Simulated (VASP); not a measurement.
# AlN (F-43m) in VASP: further runs

AlN is run at these levels: r2SCAN; tasks: single point, relaxation of cell and atoms.

Everything below comes from runs of VASP 6.6.1. Logs are shortened: lines on timing, memory, paths and dates and some standing lists are left out, and cuts for length are marked.

**1. The cell of the first run**

It takes space group F-43m (No. 216, cubic). The conventional cell has a = 4.370 Å, b = 4.370 Å, c = 4.370 Å, α = 90.00°, β = 90.00°, γ = 90.00°. Al (site symmetry -43m) has 4 N at 1.89 Å within 2.5 Å. N (site symmetry -43m) has 4 Al at 1.89 Å within 2.5 Å.

**2. Single point, r2SCAN**

Contents of POSCAR:

```
AlN
1.0
    0.0000000000      2.1848007048      2.1848007048
    2.1848007048      0.0000000000      2.1848007048
    2.1848007048      2.1848007048      0.0000000000
Al N
1 1
Direct
    0.0000000000      0.0000000000      0.0000000000
    0.7500000000      0.7500000000      0.7500000000
```

Contents of INCAR.step1:

```
PREC = Accurate
ENCUT = 660
ISMEAR = 0
SIGMA = 0.01
LREAL = False
LASPH = True
NELM = 120
NBANDS = 11
GGA = PE
ALGO = Normal
EDIFF = 1E-5
LWAVE = True
LCHARG = False
GGA_COMPAT = False
```

Contents of INCAR.step2:

```
PREC = Accurate
ENCUT = 660
EDIFF = 1E-6
ISMEAR = 0
SIGMA = 0.01
LREAL = False
LASPH = True
NELM = 120
ALGO = Normal
ISIF = 2
LWAVE = False
LCHARG = True
METAGGA = R2SCAN
LMIXTAU = True
LELF = True
LVHAR = True
NBANDS = 11
ISTART = 1
GGA_COMPAT = False
```

Contents of KPOINTS:

```
regular mesh
0
Gamma
  7 7 7
```

Potentials or basis: VASP PAW PBE potentials, release 64 (Al, N).

Started as:

```console
$ cat potpaw_PBE.64/Al/POTCAR potpaw_PBE.64/N/POTCAR > POTCAR
$ cp INCAR.step1 INCAR
$ mpirun -np 1 vasp_std > vasp.out
$ cp INCAR.step2 INCAR
$ mpirun -np 1 vasp_std > vasp.out
```

OUTCAR:

```text
PREC = Accurate
   ENCUT = 660
   EDIFF = 1E-6
   ISMEAR = 0
   LREAL = False
   LASPH = True
   NELM = 120
   ISIF = 2
   METAGGA = R2SCAN
   ISTART = 1

 ion  position               nearest neighbor table
   1  0.000  0.000  0.000-   2 1.89   2 1.89   2 1.89   2 1.89
   2  0.750  0.750  0.750-   1 1.89   1 1.89   1 1.89   1 1.89

  LATTYP: Found a face centered cubic cell.
 ALAT       =     4.3696014096

  Lattice vectors:

 A1 = (   0.0000000000,   2.1848007048,   2.1848007048)
 A2 = (   2.1848007048,   0.0000000000,   2.1848007048)
 A3 = (   2.1848007048,   2.1848007048,   0.0000000000)

Analysis of symmetry for initial positions (statically):
=====================================================================
 Subroutine PRICEL returns:
 Original cell was already a primitive cell.

 Routine SETGRP: Setting up the symmetry group for a
 face centered cubic supercell.

 Subroutine GETGRP returns: Found 24 space group operations
 (whereof 24 operations were pure point group operations)
 out of a pool of 48 trial point group operations.

The static configuration has the point symmetry T_d .

Analysis of symmetry for dynamics (positions and initial velocities):
=====================================================================
 Subroutine PRICEL returns:
 Original cell was already a primitive cell.

 Routine SETGRP: Setting up the symmetry group for a
 face centered cubic supercell.

 Subroutine GETGRP returns: Found 24 space group operations
 (whereof 24 operations were pure point group operations)
 out of a pool of 48 trial point group operations.

The dynamic configuration has the point symmetry T_d .

 Subroutine INISYM returns: Found 24 space group operations
 (whereof 24 operations are pure point group operations),
 and found     1 'primitive' translations

----------------------------------------------------------------------------------------

                                     Primitive cell

  volume of cell :      20.8577

  direct lattice vectors                    reciprocal lattice vectors
     0.000000000  2.184800705  2.184800705    -0.228853826  0.228853826  0.228853826
     2.184800705  0.000000000  2.184800705     0.228853826 -0.228853826  0.228853826
     2.184800705  2.184800705  0.000000000     0.228853826  0.228853826 -0.228853826

  length of vectors
     3.089774788  3.089774788  3.089774788     0.396386454  0.396386454  0.396386454

  position of ions in fractional coordinates (direct lattice)
     0.000000000  0.000000000  0.000000000
     0.750000000  0.750000000  0.750000000

[... 81 lines left out ...]
   PSTRESS=    0.0 pullay stress
   NELECT =       8.0000    total number of electrons
   NUPDOWN=      -1.0000    fix difference up-down
   EMIN   =  10.00;   EMAX   =-10.00  energy-range for DOS
   EFERMI =   0.00;   METHOD = LEGACY
   ISMEAR =     0;   SIGMA  =   0.01  broadening in eV -4-tet -1-fermi 0-gaus
   EFERMI_NEDOS =   21; number of points for ismear=-14 and -15
   IALGO  =     38    algorithm
   IMIX   =      4    mixing-type and parameters
     AMIX     =   0.40;   BMIX     =  1.00
     AMIX_MAG =   1.60;   BMIX_MAG =  1.00
  volume/ion in A,a.u.               =      10.43        70.38
  Fermi-wavevector in a.u.,A,eV,Ry     =   1.189460  2.247753 19.249712  1.414814
  Thomas-Fermi vector in A             =   2.325566
   LORBIT       =      0    0 simple, 1 ext, 2 COOP (PROOUT), +10 PAW based schemes
   METAGGA = R2SCAN    functional components
   LHFCALC =     F    Hartree Fock is set to
   AEXX    =    0.0000 exact exchange contribution
   IVDW    =     0    specifies the selected vdW correction
   LEPSILON=     F    determine dielectric tensor
   LRPA    =     F    only Hartree local field effects (RPA)
 non-spin polarized calculation
 Gauss-broadening in eV      SIGMA  =   0.01
  energy-cutoff  :      660.00
  volume of cell :       20.86
 maximum number of plane-waves:       821
 NGX is ok and might be reduce to    28

 number of electron       7.9999999 magnetization

 Free energy of the ion-electron system (eV)
  ---------------------------------------------------
  ext. energy  EPLUGINS =         0.00000000
  ---------------------------------------------------
  free energy    TOTEN  =       -19.17850143 eV

  energy without entropy =      -19.17850143  energy(sigma->0) =      -19.17850143

 E-fermi :   5.7619     XC(G=0): -11.4134

 val. band max:        5.6832776857   @ k =   0.0000   0.0000   0.0000
 cond. band min:       9.9254371580   @ k =   0.4286   0.4286   0.0000
 fundamental gap:      4.2421594722
 Fermi energy:         5.7618946527

 k-point     1 :       0.0000    0.0000    0.0000
  band No.  band energies     occupation
      1     -10.0527      2.00000
      2       5.6833      2.00000
      3       5.6833      2.00000
      4       5.6833      2.00000
      5      10.5649      0.00000
      6      19.1929      0.00000
      7      19.1929      0.00000
      8      19.1929      0.00000
      9      24.2076      0.00000
     10      24.2076      0.00000
     11      25.9166      0.00000
[... 253 lines left out ...]
 k-point    20 :      -0.2857    0.4286    0.1429
  band No.  band energies     occupation
      1      -7.4237      2.00000
      2       1.7113      2.00000
      3       1.9697      2.00000
      4       3.6983      2.00000
      5      12.3410      0.00000
      6      17.2235      0.00000
      7      19.0699      0.00000
      8      19.5381      0.00000
      9      23.6116      0.00000
     10      25.7170      0.00000
     11      31.9794      0.00000

------------------------ aborting loop because EDIFF is reached ----------------------------------------

  FORCE on cell =-STRESS in cart. coord.  units (eV):
  Direction    XX          YY          ZZ          XY          YZ          ZX
  --------------------------------------------------------------------------------------
  -------------------------------------------------------------------------------------
  Total       -0.0434411     -0.0434411     -0.0434411      0.0000000      0.0000000      0.0000000
  in kB       -3.3369219     -3.3369219     -3.3369219      0.0000000      0.0000000      0.0000000
  external PRESSURE =      -3.3369219 kB  Pullay stress =       0.0000000 kB

 VOLUME and BASIS-vectors are now :
 -----------------------------------------------------------------------------
  energy-cutoff  :      660.00
  volume of cell :       20.86
      direct lattice vectors                 reciprocal lattice vectors
     0.000000000  2.184800705  2.184800705    -0.228853826  0.228853826  0.228853826
     2.184800705  0.000000000  2.184800705     0.228853826 -0.228853826  0.228853826
     2.184800705  2.184800705  0.000000000     0.228853826  0.228853826 -0.228853826

 POSITION                                       TOTAL-FORCE (eV/Angst)
 -----------------------------------------------------------------------------------
      0.00000      0.00000      0.00000         0.000000     -0.000000     -0.000000
      3.27720      3.27720      3.27720        -0.000000      0.000000      0.000000
 -----------------------------------------------------------------------------------
    total drift:                               -0.000000     -0.000000     -0.000000

  FREE ENERGIE OF THE ION-ELECTRON SYSTEM (eV)
  ---------------------------------------------------
  free  energy   TOTEN  =       -19.1785014341 eV

  energy  without entropy=      -19.1785014341  energy(sigma->0) =      -19.17850143
```

OUTCAR.step1:

```text
PREC = Accurate
   ENCUT = 660
   ISMEAR = 0
   LREAL = False
   LASPH = True
[... 495 lines left out ...]
      0.00000      0.00000      0.00000        -0.000000     -0.000000     -0.000000
      3.27720      3.27720      3.27720         0.000000      0.000000      0.000000
 -----------------------------------------------------------------------------------
    total drift:                               -0.000000     -0.000000     -0.000000

  FREE ENERGIE OF THE ION-ELECTRON SYSTEM (eV)
  ---------------------------------------------------
  free  energy   TOTEN  =       -14.8442187241 eV

  energy  without entropy=      -14.8442187241  energy(sigma->0) =      -14.84421872
```

OSZICAR.step1:

```text
N       E                     dE             d eps       ncg     rms          rms(c)
DAV:   1     0.177892643859E+02    0.17789E+02   -0.42753E+03   440   0.740E+02
DAV:   2    -0.158769822463E+02   -0.33666E+02   -0.31826E+02   512   0.167E+02
DAV:   3    -0.172177394279E+02   -0.13408E+01   -0.13385E+01   558   0.321E+01
DAV:   4    -0.172247127583E+02   -0.69733E-02   -0.69727E-02   518   0.240E+00
DAV:   5    -0.172247911704E+02   -0.78412E-04   -0.78411E-04   533   0.262E-01    0.861E+00
DAV:   6    -0.148536622927E+02    0.23711E+01   -0.11917E+01   563   0.189E+01    0.279E+00
DAV:   7    -0.148505879852E+02    0.30743E-02   -0.17178E-01   494   0.321E+00    0.203E+00
DAV:   8    -0.148456180569E+02    0.49699E-02   -0.28657E-02   485   0.177E+00    0.581E-01
DAV:   9    -0.148441718220E+02    0.14462E-02   -0.38960E-03   541   0.418E-01    0.231E-01
DAV:  10    -0.148442102388E+02   -0.38417E-04   -0.54759E-04   491   0.157E-01    0.218E-02
DAV:  11    -0.148442187241E+02   -0.84853E-05   -0.24320E-05   512   0.337E-02
   1 F= -.14844219E+02 E0= -.14844219E+02  d E =-.341461-101
```

Wall time 31 s (1 thread of Intel Xeon 8259CL, shared host); peak memory 0.15 GiB.

Results:

* Free energy: -19.1785 eV
* Pressure: -0.3 GPa
* Band gap on the k mesh: 4.24 eV (least direct gap 4.88 eV)

Levels at points of the mesh, in eV from the valence-band top:
| k point | band 1 | band 2 | band 3 | band 4 | band 5 | band 6 | band 7 | band 8 |
| --- | --- | --- | --- | --- | --- | --- | --- | --- |
| (0.00, 0.00, 0.00) | -15.74 | 0.00 | 0.00 | 0.00 | 4.88 | 13.51 | 13.51 | 13.51 |

Caveat: the PAW data sets were made with another functional, which shifts forces and pressure a little; an odd mesh through Γ misses points on the zone boundary, where band edges can lie.

**3. Single point, r2SCAN**

POSCAR is that of step 2.

Contents of INCAR.step1:

```
  PREC = Accurate
  ENCUT = 660
  ISMEAR = 0
  SIGMA = 0.01
  LREAL = False
  LASPH = True
  NELM = 120
  NBANDS = 11
  GGA = PE
  ALGO = Normal
  EDIFF = 1E-5
  LWAVE = True
  LCHARG = False
  GGA_COMPAT = False
```

Contents of INCAR.step2:

```
  PREC = Accurate
  ENCUT = 660
  EDIFF = 1E-6
  ISMEAR = 0
  SIGMA = 0.01
  LREAL = False
  LASPH = True
  NELM = 120
  ALGO = Normal
  ISIF = 2
  LWAVE = False
  LCHARG = True
  METAGGA = R2SCAN
  LMIXTAU = True
  LELF = True
  LVHAR = True
  NBANDS = 11
  ISTART = 1
  GGA_COMPAT = False
```

Contents of KPOINTS:

```
regular mesh
0
Gamma
  9 9 9
```

Potentials or basis: VASP PAW PBE potentials, release 64 (Al, N).

Started as:

```console
$ cat potpaw_PBE.64/Al/POTCAR potpaw_PBE.64/N/POTCAR > POTCAR
$ cp INCAR.step1 INCAR
$ mpirun -np 1 vasp_std > vasp.out
$ cp INCAR.step2 INCAR
$ mpirun -np 1 vasp_std > vasp.out
```

It took 45 s on 1 thread of Intel Xeon 8259CL, shared host; peak memory 0.16 GiB.

It converged, with:

```
Free energy            : -19.1788 eV
Pressure               : -0.3 GPa
Band gap on the k mesh : 4.12 eV (least direct gap 4.88 eV)
```

Levels at points of the mesh, in eV from the valence-band top:
```
           k point  band 1  band 2  band 3  band 4  band 5  band 6  band 7  band 8  band 9
(0.00, 0.00, 0.00)  -15.74    0.00    0.00    0.00    4.88   13.51   13.51   13.51   18.52
```

Caveat: the PAW data sets were made with another functional, which shifts forces and pressure a little; an odd mesh through Γ misses points on the zone boundary, where band edges can lie.

**4. Relaxation of cell and atoms, r2SCAN**

Contents of POSCAR:

```
AlN
1.0
    0.0000000000      2.1839940000      2.1839940000
    2.1839940000      0.0000000000      2.1839940000
    2.1839940000      2.1839940000      0.0000000000
Al N
1 1
Direct
    0.0000000000      0.0000000000      0.0000000000
    0.7500000000      0.7500000000      0.7500000000
```

Contents of INCAR.step1:

```
PREC = Accurate
ENCUT = 660
ISMEAR = 0
SIGMA = 0.01
LREAL = False
LASPH = True
NELM = 120
GGA = PE
ALGO = Normal
EDIFF = 1E-5
LWAVE = True
LCHARG = False
GGA_COMPAT = False
IBRION = 2
ISIF = 3
EDIFFG = -0.005
NELMIN = 4
NSW = 100
```

Contents of INCAR.step2:

```
PREC = Accurate
ENCUT = 660
EDIFF = 1E-7
ISMEAR = 0
SIGMA = 0.01
LREAL = False
LASPH = True
NELM = 120
ALGO = Normal
ISIF = 3
LWAVE = False
LCHARG = False
METAGGA = R2SCAN
LMIXTAU = True
IBRION = 2
NSW = 60
EDIFFG = -0.02
ISTART = 1
GGA_COMPAT = False
NELMIN = 4
```

Contents of KPOINTS:

```
regular mesh
0
Gamma
  7 7 7
```

Potentials or basis: VASP PAW PBE potentials, release 64 (Al, N).

Started as:

```console
$ cat potpaw_PBE.64/Al/POTCAR potpaw_PBE.64/N/POTCAR > POTCAR
$ cp INCAR.step1 INCAR
$ mpirun -np 1 vasp_std > vasp.out
$ cp INCAR.step2 INCAR
$ mpirun -np 1 vasp_std > vasp.out
```

OUTCAR:

```text
PREC = Accurate
   ENCUT = 660
   EDIFF = 1E-7
   ISMEAR = 0
   LREAL = False
   LASPH = True
   NELM = 120
   ISIF = 3
   METAGGA = R2SCAN
   IBRION = 2
   NSW = 60
   EDIFFG = -0.02
   ISTART = 1
   NELMIN = 4

 ion  position               nearest neighbor table
   1  0.000  0.000  0.000-   2 1.89   2 1.89   2 1.89   2 1.89
   2  0.750  0.750  0.750-   1 1.89   1 1.89   1 1.89   1 1.89

  LATTYP: Found a face centered cubic cell.
 ALAT       =     4.3679880000

[... 405 lines left out ...]

  FORCE on cell =-STRESS in cart. coord.  units (eV):
  Direction    XX          YY          ZZ          XY          YZ          ZX
  --------------------------------------------------------------------------------------
  -------------------------------------------------------------------------------------
  Total       -0.0129097     -0.0129097     -0.0129097      0.0000000      0.0000000      0.0000000
  in kB       -0.9927575     -0.9927575     -0.9927575      0.0000000      0.0000000      0.0000000
  external PRESSURE =      -0.9927575 kB  Pullay stress =       0.0000000 kB

 VOLUME and BASIS-vectors are now :
 -----------------------------------------------------------------------------
  energy-cutoff  :      660.00
  volume of cell :       20.83
      direct lattice vectors                 reciprocal lattice vectors
     0.000000000  2.183994000  2.183994000    -0.228938358  0.228938358  0.228938358
     2.183994000  0.000000000  2.183994000     0.228938358 -0.228938358  0.228938358
     2.183994000  2.183994000  0.000000000     0.228938358  0.228938358 -0.228938358

 POSITION                                       TOTAL-FORCE (eV/Angst)
 -----------------------------------------------------------------------------------
      0.00000      0.00000      0.00000        -0.000000     -0.000000     -0.000000
      3.27599      3.27599      3.27599         0.000000      0.000000      0.000000
 -----------------------------------------------------------------------------------
    total drift:                               -0.000000     -0.000000     -0.000000

  FREE ENERGIE OF THE ION-ELECTRON SYSTEM (eV)
  ---------------------------------------------------
  free  energy   TOTEN  =       -19.1785081640 eV

  energy  without entropy=      -19.1785081640  energy(sigma->0) =      -19.17850816

 reached required accuracy - stopping structural energy minimisation
```

Run time: 33 s. Hardware: 1 thread of Intel Xeon 8259CL, shared host; peak memory 0.15 GiB.

Results:

| Quantity | Value |
| --- | --- |
| Free energy | -19.1785 eV |
| Pressure after relaxing | -0.1 GPa |
| Band gap on the k mesh | 4.24 eV (least direct gap 4.89 eV) |

Final structure:
```yaml
crystal:
  lattice:
    - [0.00000, 2.18399, 2.18399]
    - [2.18399, 0.00000, 2.18399]
    - [2.18399, 2.18399, 0.00000]
  atoms:
    - { symbol: Al, position: [0.00000, 0.00000, 0.00000] }
    - { symbol: N, position: [0.75000, 0.75000, 0.75000] }
```

Levels at points of the mesh, in eV from the valence-band top:
```tsv
k point	band 1	band 2	band 3	band 4	band 5	band 6	band 7	band 8
(0.00, 0.00, 0.00)	-15.74	0.00	0.00	0.00	4.89	13.52	13.52	13.52
```

Caveat: the relaxation stopped at its first step, so nothing moved; the PAW data sets were made with another functional, which shifts forces and pressure a little; an odd mesh through Γ misses points on the zone boundary, where band edges can lie.

**5. Overview**

| task | cell | k mesh | gap on the mesh (eV) | pressure (GPa) |
| --- | --- | --- | --- | --- |
| single point | a = 3.090 Å, angles 60.0°, 2 atoms | 7 × 7 × 7 | 4.24 | -0.3 |
| single point | a = 3.090 Å, angles 60.0°, 2 atoms | 9 × 9 × 9 | 4.12 | -0.3 |
| relaxation of cell and atoms | relaxed from a = 3.089 Å, angles 60.0°, 2 atoms | 7 × 7 × 7 | 4.24 | -0.1 |

Alike in all rows: level r2SCAN; potentials or basis VASP PAW PBE potentials, release 64 (Al, N); no spin polarisation; cutoff (eV) 660; smearing gaussian 0.01 eV.

Caveats: the PAW data sets were made with another functional, which shifts forces and pressure a little; an odd mesh through Γ misses points on the zone boundary, where band edges can lie; the relaxation stopped at its first step, so nothing moved (at least some runs).

Absolute energies hang on the potentials; compare differences alone.
